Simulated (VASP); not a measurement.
# Tl3ICl2 (P-3m1) in VASP: further runs

Tl3ICl2 is run at these levels: PBE; tasks: single point.

Everything below comes from runs of VASP 6.6.1. Logs are shortened: lines on timing, memory, paths and dates and some standing lists are left out, and cuts for length are marked.

### Step 1. The cell of the first run

The structure is trigonal, space group P-3m1 (No. 164). The conventional cell has a = 5.239 Å, b = 5.239 Å, c = 8.919 Å, α = 90.00°, β = 90.00°, γ = 120.00°. Within 4.3 Å of Tl (site symmetry 3m) lie 4 Cl at 3.29 to 3.76 Å and 3 I at 3.59 Å and 3 Tl at 3.94 Å. Within 4.5 Å of Tl (site symmetry -3m) lie 6 Cl at 3.26 Å and 6 Tl at 3.94 Å and 2 I at 4.46 Å. I (site symmetry -3m) has 8 Tl at 3.59 to 4.46 Å and 6 Cl at 4.43 Å within 4.7 Å. Within 4.5 Å of Cl (site symmetry 3m) lie 7 Tl at 3.26 to 3.76 Å and 3 Cl at 3.90 Å and 3 I at 4.43 Å.

The cell was generated, and may not be a known phase.

### Step 2. Single point, PBE

File INCAR:

```
PREC = Accurate
ENCUT = 520
EDIFF = 1E-7
ISMEAR = 0
SIGMA = 0.15
LREAL = False
LASPH = True
NELM = 60
ALGO = Normal
ISIF = 2
LWAVE = False
LCHARG = False
GGA = PE
NBANDS = 39
```

File KPOINTS:

```
regular mesh
0
Gamma
  3 3 2
```

File POSCAR:

```
Tl3ICl2
1.0
    5.2390615983      0.0000000000      0.0000000000
   -2.6195307991      4.5371604361      0.0000000000
    0.0000000000      0.0000000000      8.9191824808
Tl I Cl
3 1 2
Direct
    0.3333333333      0.6666666667      0.7838083521
    0.6666666667      0.3333333333      0.2161916479
    0.0000000000      0.0000000000      0.5000000000
    0.0000000000      0.0000000000      0.0000000000
    0.3333333333      0.6666666667      0.3622456506
    0.6666666667      0.3333333333      0.6377543494
```

Potentials or basis: VASP PAW PBE potentials, release 64 (Tl_d, I, Cl).

The run is started by

```bash
> cat potpaw_PBE.64/Tl_d/POTCAR potpaw_PBE.64/I/POTCAR potpaw_PBE.64/Cl/POTCAR > POTCAR
> mpirun -np 1 vasp_std > vasp.out
```

OUTCAR:

```text
PREC = Accurate
   ENCUT = 520
   EDIFF = 1E-7
   ISMEAR = 0
   LREAL = False
   LASPH = True
   NELM = 60
   ISIF = 2
   GGA = PE

 ion  position               nearest neighbor table
   1  0.333  0.667  0.784-   6 3.29   6 3.29   6 3.29   4 3.59   4 3.59   4 3.59   3 3.94   3 3.94
                             3 3.94
   2  0.667  0.333  0.216-   5 3.29   5 3.29   5 3.29   4 3.59   4 3.59   4 3.59   3 3.94   3 3.94
                             3 3.94
   3  0.000  0.000  0.500-   5 3.26   6 3.26   5 3.26   6 3.26   6 3.26   5 3.26   1 3.94   2 3.94
                             1 3.94   2 3.94   1 3.94   2 3.94
   4  0.000  0.000  0.000-   1 3.59   2 3.59   1 3.59   2 3.59   2 3.59   1 3.59
   5  0.333  0.667  0.362-   3 3.26   3 3.26   3 3.26   2 3.29   2 3.29   2 3.29
   6  0.667  0.333  0.638-   3 3.26   3 3.26   3 3.26   1 3.29   1 3.29   1 3.29

  LATTYP: Found a hexagonal cell.
 ALAT       =     5.2390615983
 C/A-ratio  =     1.7024389413

  Lattice vectors:

 A1 = (   5.2390615983,   0.0000000000,   0.0000000000)
 A2 = (  -2.6195307991,   4.5371604361,   0.0000000000)
 A3 = (   0.0000000000,   0.0000000000,   8.9191824808)

Analysis of symmetry for initial positions (statically):
=====================================================================
 Subroutine PRICEL returns:
 Original cell was already a primitive cell.

 Routine SETGRP: Setting up the symmetry group for a
 hexagonal supercell.

 Subroutine GETGRP returns: Found 12 space group operations
 (whereof 12 operations were pure point group operations)
 out of a pool of 24 trial point group operations.

The static configuration has the point symmetry D_3d.

Analysis of symmetry for dynamics (positions and initial velocities):
=====================================================================
 Subroutine PRICEL returns:
 Original cell was already a primitive cell.

 Routine SETGRP: Setting up the symmetry group for a
 hexagonal supercell.

 Subroutine GETGRP returns: Found 12 space group operations
 (whereof 12 operations were pure point group operations)
 out of a pool of 24 trial point group operations.

The dynamic configuration has the point symmetry D_3d.

 Subroutine INISYM returns: Found 12 space group operations
 (whereof 12 operations are pure point group operations),
 and found     1 'primitive' translations

----------------------------------------------------------------------------------------

                                     Primitive cell

  volume of cell :     212.0131

  direct lattice vectors                    reciprocal lattice vectors
     5.239061598  0.000000000  0.000000000     0.190873877  0.110201084  0.000000000
    -2.619530799  4.537160436  0.000000000     0.000000000  0.220402169  0.000000000
     0.000000000  0.000000000  8.919182481     0.000000000  0.000000000  0.112117899

  length of vectors
     5.239061598  5.239061598  8.919182481     0.220402169  0.220402169  0.112117899

  position of ions in fractional coordinates (direct lattice)
     0.333333333  0.666666667  0.783808352
     0.666666667  0.333333333  0.216191648
     0.000000000  0.000000000  0.500000000
     0.000000000  0.000000000  0.000000000
     0.333333333  0.666666667  0.362245651
     0.666666667  0.333333333  0.637754349

  ion indices of the primitive-cell ions
   primitive index   ion index
                 1           1
                 2           2
                 3           3
                 4           4
                 5           5
                 6           6

----------------------------------------------------------------------------------------

 KPOINTS: regular mesh

Automatic generation of k-mesh.
 Grid dimensions read from file:
 generate k-points for:    3    3    2

 Generating k-lattice:

  Cartesian coordinates                     Fractional coordinates (reciprocal lattice)
     0.063624626  0.036733695  0.000000000     0.333333333  0.000000000  0.000000000
     0.000000000  0.073467390  0.000000000     0.000000000  0.333333333  0.000000000
     0.000000000  0.000000000  0.056058949     0.000000000  0.000000000  0.500000000

  Length of vectors
     0.073467390  0.073467390  0.056058949

  Shift w.r.t. Gamma in fractional coordinates (k-lattice)
     0.000000000  0.000000000  0.000000000

 Subroutine IBZKPT returns following result:
 ===========================================

 Found      6 irreducible k-points:

 Following reciprocal coordinates:
            Coordinates               Weight
  0.000000  0.000000  0.000000      1.000000
  0.333333  0.000000  0.000000      6.000000
  0.333333  0.333333  0.000000      2.000000
  0.000000  0.000000  0.500000      1.000000
  0.333333  0.000000  0.500000      6.000000
  0.333333  0.333333  0.500000      2.000000
   k-points           NKPTS =      6   k-points in BZ     NKDIM =      6   number of bands    NBANDS=     39
   number of dos      NEDOS =    301   number of ions     NIONS =      6
   total plane-waves  NPLWV = 112000
   dimension x,y,z NGX =    40 NGY =   40 NGZ =   70
   dimension x,y,z NGXF=    80 NGYF=   80 NGZF=  140
   ions per type =               3   1   2
   NGX,Y,Z   is equivalent  to a cutoff of  12.69, 12.69, 13.05 a.u.
   NGXF,Y,Z  is equivalent  to a cutoff of  25.39, 25.39, 26.09 a.u.
 SYSTEM =  unknown system
   PREC   = accura    normal or accurate (medium, high low for compatibility)
   ISTART =      0    job   : 0-new  1-cont  2-samecut
   ICHARG =      2    charge: 1-file 2-atom 10-const
   ISPIN  =      1    spin polarized calculation?
   LNONCOLLINEAR =      F non collinear calculations
   LSORBIT =      F    spin-orbit coupling
   LASPH  =      T    aspherical Exc in radial PAW
   ENCUT  =  520.0 eV  38.22 Ry    6.18 a.u.   9.74  9.74 16.58*2*pi/ulx,y,z
   NELM   =     60;   NELMIN=  2; NELMDL= -5     # of ELM steps
   EDIFF  = 0.1E-06   stopping-criterion for ELM
   LREAL  =      F    real-space projection
   EDIFFG = 0.1E-05   stopping-criterion for IOM
   NSW    =      0    number of steps for IOM
   IBRION =     -1    ionic relax: 0-MD 1-quasi-New 2-CG
   NFREE  =      0    steps in history (QN), initial steepest desc. (CG)
   ISIF   =      2    stress and relaxation
   ISYM   =      2    0-nonsym 1-usesym 2-fastsym
   POTIM  = 0.5000    time-step for ionic-motion
   TEBEG  =    0.0;   TEEND  =   0.0 temperature during run
   PSTRESS=    0.0 pullay stress
   NELECT =      60.0000    total number of electrons
   NUPDOWN=      -1.0000    fix difference up-down
   EMIN   =  10.00;   EMAX   =-10.00  energy-range for DOS
   EFERMI =   0.00;   METHOD = LEGACY
   ISMEAR =     0;   SIGMA  =   0.15  broadening in eV -4-tet -1-fermi 0-gaus
   EFERMI_NEDOS =   21; number of points for ismear=-14 and -15
   IALGO  =     38    algorithm
   IMIX   =      4    mixing-type and parameters
     AMIX     =   0.40;   BMIX     =  1.00
     AMIX_MAG =   1.60;   BMIX_MAG =  1.00
  volume/ion in A,a.u.               =      35.34       238.46
  Fermi-wavevector in a.u.,A,eV,Ry     =   1.074825  2.031124 15.718108  1.155248
  Thomas-Fermi vector in A             =   2.210664
   LORBIT       =      0    0 simple, 1 ext, 2 COOP (PROOUT), +10 PAW based schemes
   GGA     = PE    functional components
   LHFCALC =     F    Hartree Fock is set to
   AEXX    =    0.0000 exact exchange contribution
   IVDW    =     0    specifies the selected vdW correction
   LEPSILON=     F    determine dielectric tensor
   LRPA    =     F    only Hartree local field effects (RPA)
 non-spin polarized calculation
 Gauss-broadening in eV      SIGMA  =   0.15
  energy-cutoff  :      520.00
  volume of cell :      212.01
 maximum number of plane-waves:      5733
 NGX is ok and might be reduce to    40

 number of electron      60.0000003 magnetization

 Free energy of the ion-electron system (eV)
  ---------------------------------------------------
  ext. energy  EPLUGINS =         0.00000000
  ---------------------------------------------------
  free energy    TOTEN  =       -17.06329060 eV

  energy without entropy =      -17.06329060  energy(sigma->0) =      -17.06329060

 E-fermi :   2.3646     XC(G=0):  -8.3293

 val. band max:        1.6651374206   @ k =   0.0000   0.0000   0.0000
 cond. band min:       4.0722578613   @ k =   0.0000   0.0000   0.5000
 fundamental gap:      2.4071204407
 Fermi energy:         2.3645838629

 k-point     1 :       0.0000    0.0000    0.0000
  band No.  band energies     occupation
      1     -11.6814      2.00000
      2     -11.4388      2.00000
      3      -9.1696      2.00000
      4      -8.1130      2.00000
      5      -8.1130      2.00000
      6      -8.0876      2.00000
[... 31 lines left out ...]
     38       8.7543      0.00000
     39       8.7543      0.00000

 k-point     2 :       0.3333    0.0000    0.0000
  band No.  band energies     occupation
      1     -11.5995      2.00000
      2     -11.4843      2.00000
      3      -9.1543      2.00000
      4      -8.1127      2.00000
      5      -8.0889      2.00000
      6      -8.0705      2.00000
[... 31 lines left out ...]
     38       7.8200      0.00000
     39       7.9955      0.00000

 k-point     3 :       0.3333    0.3333    0.0000
  band No.  band energies     occupation
      1     -11.5323      2.00000
      2     -11.5323      2.00000
      3      -9.1441      2.00000
      4      -8.0897      2.00000
      5      -8.0897      2.00000
      6      -8.0732      2.00000
[... 31 lines left out ...]
     38       8.1808      0.00000
     39       8.3206      0.00000

 k-point     4 :       0.0000    0.0000    0.5000
  band No.  band energies     occupation
      1     -11.6788      2.00000
      2     -11.4416      2.00000
      3      -9.1677      2.00000
      4      -8.1096      2.00000
      5      -8.1096      2.00000
      6      -8.0938      2.00000
[... 31 lines left out ...]
     38       7.6681      0.00000
     39       7.6681      0.00000

 k-point     5 :       0.3333    0.0000    0.5000
  band No.  band energies     occupation
      1     -11.5987      2.00000
      2     -11.4849      2.00000
      3      -9.1531      2.00000
      4      -8.1151      2.00000
      5      -8.0880      2.00000
      6      -8.0740      2.00000
[... 31 lines left out ...]
     38       7.9080      0.00000
     39       8.2621      0.00000

 k-point     6 :       0.3333    0.3333    0.5000
  band No.  band energies     occupation
      1     -11.5322      2.00000
      2     -11.5322      2.00000
      3      -9.1426      2.00000
      4      -8.0878      2.00000
      5      -8.0878      2.00000
      6      -8.0763      2.00000
[... 31 lines left out ...]
     38       8.0487      0.00000
     39       8.0487      0.00000

------------------------ aborting loop because EDIFF is reached ----------------------------------------

  FORCE on cell =-STRESS in cart. coord.  units (eV):
  Direction    XX          YY          ZZ          XY          YZ          ZX
  --------------------------------------------------------------------------------------
  -------------------------------------------------------------------------------------
  Total       -0.2541727     -0.2541727      0.3549939     -0.0000000      0.0000000      0.0000000
  in kB       -1.9207765     -1.9207765      2.6826798     -0.0000000      0.0000000      0.0000000
  external PRESSURE =      -0.3862911 kB  Pullay stress =       0.0000000 kB

 VOLUME and BASIS-vectors are now :
 -----------------------------------------------------------------------------
  energy-cutoff  :      520.00
  volume of cell :      212.01
      direct lattice vectors                 reciprocal lattice vectors
     5.239061598  0.000000000  0.000000000     0.190873877  0.110201084  0.000000000
    -2.619530799  4.537160436  0.000000000     0.000000000  0.220402169  0.000000000
     0.000000000  0.000000000  8.919182481     0.000000000  0.000000000  0.112117899

 POSITION                                       TOTAL-FORCE (eV/Angst)
 -----------------------------------------------------------------------------------
     -0.00000      3.02477      6.99093         0.000000      0.000000      0.079139
      2.61953      1.51239      1.92825         0.000000      0.000000     -0.079139
      0.00000      0.00000      4.45959         0.000000      0.000000      0.000000
      0.00000      0.00000      0.00000         0.000000      0.000000      0.000000
     -0.00000      3.02477      3.23094        -0.000000     -0.000000     -0.025166
      2.61953      1.51239      5.68825        -0.000000      0.000000      0.025166
 -----------------------------------------------------------------------------------
    total drift:                                0.000000      0.000000     -0.000000

  FREE ENERGIE OF THE ION-ELECTRON SYSTEM (eV)
  ---------------------------------------------------
  free  energy   TOTEN  =       -17.0632906020 eV

  energy  without entropy=      -17.0632906020  energy(sigma->0) =      -17.06329060
```

Wall time 79 s (1 thread of Oxide Virtual Turin-like, shared host); peak memory 0.3 GiB.

What came out:

```yaml
Free_energy: -17.0633 eV
Pressure: 0.0 GPa
Largest_force: 0.079 eV/Å
Band_gap_on_the_k_mesh: 2.41 eV (least direct gap 2.42 eV)
```

Forces on the atoms (eV/Å):
```
Tl   0.000  0.000  0.079
Tl   0.000  0.000 -0.079
Tl   0.000  0.000  0.000
I    0.000  0.000  0.000
Cl   0.000  0.000 -0.025
Cl   0.000  0.000  0.025
```

Caveat: the k points lie up to 0.46 Å⁻¹ apart; spin-orbit coupling is left out, which moves the levels of the heavy elements.

### Step 3. Single point, PBE

This run uses another cell than the first one, of 38.01 Å³/atom.

File INCAR:

```
SYSTEM = Tl3ICl2
PREC = Accurate
ENCUT = 520
EDIFF = 1E-7
ISMEAR = 0
SIGMA = 0.02
LREAL = .False.
LASPH = .True.
NELM = 100
ALGO = Normal
ISIF = 2
LWAVE = .False.
LCHARG = .True.
GGA = PE
LELF = .True.
LVHAR = .True.
NBANDS = 39
```

File KPOINTS:

```
regular mesh
0
Gamma
  6 6 4
  0 0 0
```

File POSCAR:

```
Tl3ICl2
1.0
    4.7510766179      0.0000000000      0.0000000000
   -2.3755383089      4.1145530465      0.0000000000
    0.0000000000      0.0000000000     11.6658740474
Tl I Cl
3 1 2
Direct
    0.3333333333      0.6666666667      0.8098397320
    0.6666666667      0.3333333333      0.1901602680
    0.0000000000      0.0000000000      0.5000000000
    0.0000000000      0.0000000000      0.0000000000
    0.3333333333      0.6666666667      0.3443592469
    0.6666666667      0.3333333333      0.6556407531
```

Potentials or basis: VASP PAW PBE potentials, release 64 (Tl_d, I, Cl).

The run is started by

```bash
> cat potpaw_PBE.64/Tl_d/POTCAR potpaw_PBE.64/I/POTCAR potpaw_PBE.64/Cl/POTCAR > POTCAR
> mpirun -np 1 vasp_std > vasp.out
```

Run time: 4.4 min. Hardware: 1 thread of Oxide Virtual Turin-like, shared host; peak memory 0.41 GiB.

The run converged. Its results:

```
Free energy            : -17.2915 eV
Pressure               : -0.1 GPa
Band gap on the k mesh : 2.28 eV (least direct gap 2.35 eV)
```

Levels at points of the mesh, in eV from the valence-band top:
| k point | band 26 | band 27 | band 28 | band 29 | band 30 | band 31 | band 32 | band 33 | band 34 | band 35 |
| --- | --- | --- | --- | --- | --- | --- | --- | --- | --- | --- |
| (0.00, 0.00, 0.00) | -1.65 | -0.75 | -0.72 | -0.72 | -0.26 | 2.99 | 3.21 | 4.56 | 4.56 | 4.57 |
| (0.50, 0.00, 0.00) | -1.90 | -1.55 | -1.06 | -0.81 | -0.53 | 2.93 | 3.03 | 4.04 | 4.39 | 4.61 |
| (0.00, 0.00, 0.50) | -1.38 | -1.19 | -0.71 | -0.71 | 0.00 | 2.35 | 4.22 | 4.22 | 4.65 | 4.83 |
| (0.50, 0.00, 0.50) | -1.72 | -1.58 | -1.30 | -1.04 | -0.15 | 2.28 | 3.93 | 4.21 | 4.45 | 4.49 |

Caveat: spin-orbit coupling is left out, which moves the levels of the heavy elements. A k mesh can miss the band edges.

### Step 4. Single point, PBE

This run uses another cell than the first one, of 38.01 Å³/atom.

File INCAR:

```
SYSTEM = Tl3ICl2
PREC     = Accurate       ! precision mode
ENCUT    = 520            ! plane-wave cutoff, eV
EDIFF    = 1E-6           ! SCF threshold, eV
ISMEAR   = 0              ! smearing method
SIGMA    = 0.02           ! smearing width, eV
LREAL    = .False.        ! projectors in reciprocal space
LASPH    = .True.         ! aspherical terms in the spheres
NELM     = 100            ! most SCF steps
ALGO     = Normal         ! electronic algorithm
ISIF     = 2              ! what is computed and relaxed
LWAVE    = .False.        ! write WAVECAR
LCHARG   = .False.        ! write CHGCAR
GGA      = PE             ! functional
NBANDS   = 39             ! bands
```

KPOINTS is that of step 3.

File POSCAR:

```
Tl3ICl2
1.0
    4.7515953453      0.0000000000      0.0000000000
   -2.3757976727      4.1150022776      0.0000000000
    0.0000000000      0.0000000000     11.6627917978
Tl I Cl
3 1 2
Direct
    0.3333333333      0.6666666667      0.3097027516
    0.6666666667      0.3333333333      0.6902972484
    0.0000000000      0.0000000000      0.0000000000
    0.0000000000      0.0000000000      0.5000000000
    0.3333333333      0.6666666667      0.8444476223
    0.6666666667      0.3333333333      0.1555523777
```

The run is started by

```bash
> cat potpaw_PBE.64/Tl_d/POTCAR potpaw_PBE.64/I/POTCAR potpaw_PBE.64/Cl/POTCAR > POTCAR
> mpirun -np 1 vasp_std > vasp.out
```

Run time: 2.8 min. Hardware: 1 thread of Oxide Virtual Turin-like, shared host; peak memory 0.4 GiB.

It converged, with:

```yaml
Free_energy: -17.2915 eV
Pressure: -0.1 GPa
Band_gap_on_the_k_mesh: 2.28 eV (least direct gap 2.35 eV)
```

Levels at points of the mesh, in eV from the valence-band top:
| k point | band 26 | band 27 | band 28 | band 29 | band 30 | band 31 | band 32 | band 33 | band 34 | band 35 |
| --- | --- | --- | --- | --- | --- | --- | --- | --- | --- | --- |
| (0.00, 0.00, 0.00) | -1.65 | -0.75 | -0.71 | -0.71 | -0.26 | 2.99 | 3.21 | 4.56 | 4.56 | 4.56 |
| (0.50, 0.00, 0.00) | -1.90 | -1.54 | -1.05 | -0.81 | -0.53 | 2.94 | 3.03 | 4.04 | 4.39 | 4.61 |
| (0.00, 0.00, 0.50) | -1.38 | -1.19 | -0.71 | -0.71 | 0.00 | 2.35 | 4.21 | 4.21 | 4.65 | 4.83 |
| (0.50, 0.00, 0.50) | -1.72 | -1.58 | -1.30 | -1.03 | -0.15 | 2.28 | 3.93 | 4.21 | 4.45 | 4.50 |

Caveat: spin-orbit coupling is left out, which moves the levels of the heavy elements. A k mesh can miss the band edges.

(Continued in part 2 of 2.)
